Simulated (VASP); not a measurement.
# Fe (Fm-3m) in VASP: a series of runs

Runs on Fe. Level: PBE. Tasks: single point.

Program: VASP 6.6.1. These are calculated values, not measurements. Logs are shortened: lines on timing, memory, paths and dates and some standing lists are left out, and cuts for length are marked.

**1. The cell of the first run**

It takes space group Fm-3m (No. 225, cubic). The conventional cell has a = 3.640 Å, b = 3.640 Å, c = 3.640 Å, α = 90.00°, β = 90.00°, γ = 90.00°. Fe (site symmetry m-3m) has 12 Fe at 2.57 Å within 3.4 Å.

This isn't the form of Fe at room conditions, which is bcc.

**2. Single point, PBE, collinear spin, ferromagnetic start**

Input file INCAR:

```
ALGO = Fast ; EDIFF = 1E-7
ENCUT = 520 ; GGA = PE
ISIF = 2 ; ISMEAR = 0
ISPIN = 2 ; LASPH = T
LCHARG = F ; LMAXMIX = 4
LORBIT = 11 ; LREAL = F
LWAVE = F ; MAGMOM = 0.5
NBANDS = 14 ; NELM = 150
PREC = Accurate ; SIGMA = 0.05
```

Input file KPOINTS:

```
k-points
0
Gamma
  20 20 20
```

Input file POSCAR:

```
Fe
1.0
    0.0000000000      1.8202118813      1.8202118813
    1.8202118813      0.0000000000      1.8202118813
    1.8202118813      1.8202118813      0.0000000000
Fe
1
Direct
    0.0000000000      0.0000000000      0.0000000000
```

Potentials or basis: VASP PAW PBE potentials, release 64 (Fe).

On the command line:

```bash
cat potpaw_PBE.64/Fe/POTCAR > POTCAR
mpirun -np 1 vasp_std > vasp.out
```

OUTCAR:

```text
EDIFF = 1E-7
   ENCUT = 520
   GGA = PE
   ISIF = 2
   ISMEAR = 0
   ISPIN = 2
   LASPH = T
   LORBIT = 11
   LREAL = F
   NELM = 150
   PREC = Accurate

 ion  position               nearest neighbor table
   1  0.000  0.000  0.000-

  LATTYP: Found a face centered cubic cell.
 ALAT       =     3.6404237626

  Lattice vectors:

 A1 = (   0.0000000000,   1.8202118813,   1.8202118813)
 A2 = (   1.8202118813,   0.0000000000,   1.8202118813)
 A3 = (   1.8202118813,   1.8202118813,   0.0000000000)

Analysis of symmetry for initial positions (statically):
=====================================================================
 Subroutine PRICEL returns:
 Original cell was already a primitive cell.

 Routine SETGRP: Setting up the symmetry group for a
 face centered cubic supercell.

 Subroutine GETGRP returns: Found 48 space group operations
 (whereof 48 operations were pure point group operations)
 out of a pool of 48 trial point group operations.

The static configuration has the point symmetry O_h .

Analysis of symmetry for dynamics (positions and initial velocities):
=====================================================================
 Subroutine PRICEL returns:
 Original cell was already a primitive cell.

 Routine SETGRP: Setting up the symmetry group for a
 face centered cubic supercell.

 Subroutine GETGRP returns: Found 48 space group operations
 (whereof 48 operations were pure point group operations)
 out of a pool of 48 trial point group operations.

The dynamic configuration has the point symmetry O_h .

Analysis of structural, dynamic, and magnetic symmetry:
=====================================================================
 Subroutine PRICEL returns:
 Original cell was already a primitive cell.

 Routine SETGRP: Setting up the symmetry group for a
 face centered cubic supercell.

 Subroutine GETGRP returns: Found 48 space group operations
 (whereof 48 operations were pure point group operations)
 out of a pool of 48 trial point group operations.

The overall configuration has the point symmetry O_h .

 Subroutine INISYM returns: Found 48 space group operations
 (whereof 48 operations are pure point group operations),
 and found     1 'primitive' translations

----------------------------------------------------------------------------------------

                                     Primitive cell

  volume of cell :      12.0613

  direct lattice vectors                    reciprocal lattice vectors
     0.000000000  1.820211881  1.820211881    -0.274693295  0.274693295  0.274693295
     1.820211881  0.000000000  1.820211881     0.274693295 -0.274693295  0.274693295
     1.820211881  1.820211881  0.000000000     0.274693295  0.274693295 -0.274693295

  length of vectors
     2.574168329  2.574168329  2.574168329     0.475782744  0.475782744  0.475782744

  position of ions in fractional coordinates (direct lattice)
     0.000000000  0.000000000  0.000000000

  ion indices of the primitive-cell ions
   primitive index   ion index
                 1           1

----------------------------------------------------------------------------------------

 KPOINTS: k-points

Automatic generation of k-mesh.
 Grid dimensions read from file:
 generate k-points for:   20   20   20

 Generating k-lattice:

  Cartesian coordinates                     Fractional coordinates (reciprocal lattice)
    -0.013734665  0.013734665  0.013734665     0.050000000  0.000000000  0.000000000
     0.013734665 -0.013734665  0.013734665     0.000000000  0.050000000  0.000000000
     0.013734665  0.013734665 -0.013734665     0.000000000  0.000000000  0.050000000

  Length of vectors
     0.023789137  0.023789137  0.023789137

  Shift w.r.t. Gamma in fractional coordinates (k-lattice)
     0.000000000  0.000000000  0.000000000

 Subroutine IBZKPT returns following result:
 ===========================================

 Found    256 irreducible k-points:

 Following reciprocal coordinates:
            Coordinates               Weight
  0.000000  0.000000  0.000000      1.000000
  0.050000  0.000000  0.000000      8.000000
  0.100000  0.000000  0.000000      8.000000
  0.150000  0.000000  0.000000      8.000000
  0.200000  0.000000  0.000000      8.000000
  0.250000  0.000000  0.000000      8.000000
[... 16 lines left out ...]
 -0.400000  0.050000  0.000000     24.000000
 -0.350000  0.050000  0.000000     24.000000
 [... further k-points ...]
   k-points           NKPTS =    256   k-points in BZ     NKDIM =    256   number of bands    NBANDS=     14
   number of dos      NEDOS =    301   number of ions     NIONS =      1
   total plane-waves  NPLWV =   8000
   dimension x,y,z NGX =    20 NGY =   20 NGZ =   20
   dimension x,y,z NGXF=    40 NGYF=   40 NGZF=   40
   ions per type =               1
   NGX,Y,Z   is equivalent  to a cutoff of  12.92, 12.92, 12.92 a.u.
   NGXF,Y,Z  is equivalent  to a cutoff of  25.83, 25.83, 25.83 a.u.
 SYSTEM =  unknown system
   PREC   = accura    normal or accurate (medium, high low for compatibility)
   ISTART =      0    job   : 0-new  1-cont  2-samecut
   ICHARG =      2    charge: 1-file 2-atom 10-const
   ISPIN  =      2    spin polarized calculation?
   LNONCOLLINEAR =      F non collinear calculations
   LSORBIT =      F    spin-orbit coupling
   LASPH  =      T    aspherical Exc in radial PAW
   ENCUT  =  520.0 eV  38.22 Ry    6.18 a.u.   4.79  4.79  4.79*2*pi/ulx,y,z
   NELM   =    150;   NELMIN=  2; NELMDL= -5     # of ELM steps
   EDIFF  = 0.1E-06   stopping-criterion for ELM
   LREAL  =      F    real-space projection
   EDIFFG = 0.1E-05   stopping-criterion for IOM
   NSW    =      0    number of steps for IOM
   IBRION =     -1    ionic relax: 0-MD 1-quasi-New 2-CG
   NFREE  =      0    steps in history (QN), initial steepest desc. (CG)
   ISIF   =      2    stress and relaxation
   ISYM   =      2    0-nonsym 1-usesym 2-fastsym
   POTIM  = 0.5000    time-step for ionic-motion
   TEBEG  =    0.0;   TEEND  =   0.0 temperature during run
   PSTRESS=    0.0 pullay stress
   NELECT =       8.0000    total number of electrons
   NUPDOWN=      -1.0000    fix difference up-down
   EMIN   =  10.00;   EMAX   =-10.00  energy-range for DOS
   EFERMI =   0.00;   METHOD = LEGACY
   ISMEAR =     0;   SIGMA  =   0.05  broadening in eV -4-tet -1-fermi 0-gaus
   EFERMI_NEDOS =   21; number of points for ismear=-14 and -15
   IALGO  =     68    algorithm
   IMIX   =      4    mixing-type and parameters
     AMIX     =   0.40;   BMIX     =  1.00
     AMIX_MAG =   1.60;   BMIX_MAG =  1.00
  volume/ion in A,a.u.               =      12.06        81.39
  Fermi-wavevector in a.u.,A,eV,Ry     =   1.427709  2.697978 27.733457  2.038352
  Thomas-Fermi vector in A             =   2.547849
   LORBIT       =     11    0 simple, 1 ext, 2 COOP (PROOUT), +10 PAW based schemes
   GGA     = PE    functional components
   LHFCALC =     F    Hartree Fock is set to
   AEXX    =    0.0000 exact exchange contribution
   IVDW    =     0    specifies the selected vdW correction
   LEPSILON=     F    determine dielectric tensor
   LRPA    =     F    only Hartree local field effects (RPA)
 spin polarized calculation
 RMM-DIIS sequential band-by-band and
 Gauss-broadening in eV      SIGMA  =   0.05
  energy-cutoff  :      520.00
  volume of cell :       12.06
 maximum number of plane-waves:       335
   NGX =  9   NGY =  9   NGZ =  9

 number of electron       8.0000007 magnetization       0.0029835

 number of electron       8.0000007 magnetization      -0.0000208

 Free energy of the ion-electron system (eV)
  ---------------------------------------------------
  ext. energy  EPLUGINS =         0.00000000
  ---------------------------------------------------
  free energy    TOTEN  =        -7.86202319 eV

  energy without entropy =       -7.85873980  energy(sigma->0) =       -7.86038149

 E-fermi :   5.1048     XC(G=0): -12.8329

 val. band max:        5.0981029133   @ k =   0.3000   0.2000   0.0000
 cond. band min:       5.1050764560   @ k =  -0.2500   0.2500   0.0500
 fundamental gap:      0.0069735426
 Fermi energy:         5.1047989915

 spin component 1

 k-point     1 :       0.0000    0.0000    0.0000
  band No.  band energies     occupation
      1      -2.8073      1.00000
      2       3.8173      1.00000
      3       3.8173      1.00000
      4       3.8173      1.00000
      5       5.0307      0.98199
      6       5.0307      0.98199
      7      27.0399      0.00000
      8      31.3876      0.00000
      9      31.3876      0.00000
     10      31.3876      0.00000
     11      34.2080      0.00000
     12      34.2080      0.00000
     13      34.2080      0.00000
     14      36.3832      0.00000
[... 375 lines left out ...]
 k-point    24 :      -0.3500    0.0500    0.0000
  band No.  band energies     occupation
      1       0.7859      1.00000
      2       3.8179      1.00000
      3       3.8619      1.00000
      4       3.8966      1.00000
      5       5.4832      0.00000
      6       5.8357      0.00000
      7      14.9106      0.00000
      8      25.6288      0.00000
      9      28.2014      0.00000
     10      30.3589      0.00000
     11      31.6729      0.00000
     12      33.3886      0.00000
     13      37.6190      0.00000
     14      43.7272      0.00000

 [... further k-points ...]

 spin component 2

 k-point     1 :       0.0000    0.0000    0.0000
  band No.  band energies     occupation
      1      -2.8073      1.00000
      2       3.8171      1.00000
      3       3.8171      1.00000
      4       3.8171      1.00000
      5       5.0309      0.98170
      6       5.0309      0.98170
      7      27.0399      0.00000
      8      31.3876      0.00000
      9      31.3876      0.00000
     10      31.3876      0.00000
     11      34.2080      0.00000
     12      34.2080      0.00000
     13      34.2080      0.00000
     14      36.3831      0.00000
[... 375 lines left out ...]
 k-point    24 :      -0.3500    0.0500    0.0000
  band No.  band energies     occupation
      1       0.7859      1.00000
      2       3.8179      1.00000
      3       3.8618      1.00000
      4       3.8967      1.00000
      5       5.4832      0.00000
      6       5.8357      0.00000
      7      14.9106      0.00000
      8      25.6288      0.00000
      9      28.2013      0.00000
     10      30.3588      0.00000
     11      31.6730      0.00000
     12      33.3886      0.00000
     13      37.6190      0.00000
     14      43.7272      0.00000

 [... further k-points ...]

------------------------ aborting loop because EDIFF is reached ----------------------------------------

  FORCE on cell =-STRESS in cart. coord.  units (eV):
  Direction    XX          YY          ZZ          XY          YZ          ZX
  --------------------------------------------------------------------------------------
  -------------------------------------------------------------------------------------
  Total       -2.3967306     -2.3967306     -2.3967306      0.0000000      0.0000000      0.0000000
  in kB     -318.3713493   -318.3713493   -318.3713493      0.0000000      0.0000000      0.0000000
  external PRESSURE =    -318.3713493 kB  Pullay stress =       0.0000000 kB

 VOLUME and BASIS-vectors are now :
 -----------------------------------------------------------------------------
  energy-cutoff  :      520.00
  volume of cell :       12.06
      direct lattice vectors                 reciprocal lattice vectors
     0.000000000  1.820211881  1.820211881    -0.274693295  0.274693295  0.274693295
     1.820211881  0.000000000  1.820211881     0.274693295 -0.274693295  0.274693295
     1.820211881  1.820211881  0.000000000     0.274693295  0.274693295 -0.274693295

 POSITION                                       TOTAL-FORCE (eV/Angst)
 -----------------------------------------------------------------------------------
      0.00000      0.00000      0.00000        -0.000000      0.000000      0.000000
 -----------------------------------------------------------------------------------
    total drift:                                0.000000     -0.000000     -0.000000

  FREE ENERGIE OF THE ION-ELECTRON SYSTEM (eV)
  ---------------------------------------------------
  free  energy   TOTEN  =        -7.8620231930 eV

  energy  without entropy=       -7.8587397958  energy(sigma->0) =       -7.86038149

 total charge

# of ion       s       p       d       tot
------------------------------------------
    1        0.460   0.479   6.202   7.141

 magnetization (x)

# of ion       s       p       d       tot
------------------------------------------
    1        0.000   0.000   0.000   0.000
```

Run time: 2.5 min. Hardware: 1 thread of Intel Xeon Platinum 8488C (Sapphire Rapids), shared host; peak memory 0.18 GiB.

What came out:

* Free energy: -7.8620 eV
* Pressure: -31.8 GPa
* Band gap on the k mesh: zero (filled and empty bands overlap)
* Net moment: 0.00 μB per cell
* Valence electrons inside the program's atomic spheres: Fe 7.14

Caveat: the cell stands under tension.

(Continued in part 2 of 2.)
